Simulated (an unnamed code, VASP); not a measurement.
# One calculation of WS2, two programs

INCAR

```
PREC = Accurate
ENCUT = 520
EDIFF = 1E-6
ISMEAR = 0
SIGMA = 0.05
LREAL = False
LASPH = True
NELM = 80
ALGO = Normal
ISIF = 2
LWAVE = False
LCHARG = False
GGA = PE
IVDW = 12
NBANDS = 20
```

KPOINTS

```
regular mesh
0
Gamma
  12 12 12
```

POSCAR

```
WS2
1.0
    1.5785988138      0.9114044501      5.7496666667
   -1.5785988138      0.9114044501      5.7496666667
    0.0000000000     -1.8228089002      5.7496666667
W S
1 2
Direct
    0.9993440419      0.9993440419      0.9993440419
    0.7527816504      0.7527816504      0.7527816504
    0.5791743077      0.5791743077      0.5791743077
```

Input for the unnamed code:

```yaml
crystal:
  lattice:
    - [1.5785988138, 0.9114044501, 5.7496666667]
    - [-1.5785988138, 0.9114044501, 5.7496666667]
    - [0.0, -1.8228089002, 5.7496666667]
  atoms:
    - { symbol: W, position: [0.9993440419, 0.9993440419, 0.9993440419] }
    - { symbol: S, position: [0.7527816504, 0.7527816504, 0.7527816504] }
    - { symbol: S, position: [0.5791743077, 0.5791743077, 0.5791743077] }
basis:
  ecutwfc: 420
kpoints:
  mp_grid: { grid: [12, 12, 12] }
hamiltonian:
  xc: pbe
  pseudopotentials: { kind: paw, paw: { folder: soft_1 } }
  dispersion: d3bj
scf:
  occupations: { method: gaussian, width: 0.05 }
output:
  forces: true
  stress: true
  eigenvalues: true
```

Alike in both runs: task single point; functional PBE; dispersion D3(BJ); k mesh 12 × 12 × 12; occupations gaussian, width 0.05 eV; no spin polarisation.

```csv
,VASP,unnamed code
version,VASP 6.6.1,unnamed code
potentials or method,"VASP PAW PBE potentials, release 64 (W_sv, S)","scalar-relativistic, plane waves, PAW"
plane-wave cutoff (eV),520,420
valence electrons in the cell,26,26
```

The unnamed code gave:

```
gap on the k mesh at the Fermi level (eV)                     : 0.45
least direct gap on the mesh (eV)                             : 1.70
pressure (GPa)                                                : 10.0
traceless stress, the component that is largest in VASP (GPa) : 7.05
rms of the force components (eV/Å)                            : 0.735
```

**Question.** Which values does VASP return?

**Answer.** gap on the k mesh at the Fermi level (eV): 0.48; least direct gap on the mesh (eV): 1.71; pressure (GPa): 9.9; traceless stress, the component that is largest in VASP (GPa): 7.05; rms of the force components (eV/Å): 0.734.

Atom by atom the forces differ by 0.001 eV/Å (rms over components).

Spin-orbit coupling is off throughout.

Time and hardware:

- unnamed code: 17 s of wall time on 1 thread of an Arm Neoverse V1, started by `dft run input.yaml --threads 1 --pin off --max-ram 2048MiB --backend cpu --events-out ev --progress --plain --runs-dir out`.

Each run was timed once on a host shared with other jobs, which can slow it. A run may also have computed things that aren't shown. The unnamed code was a development build.
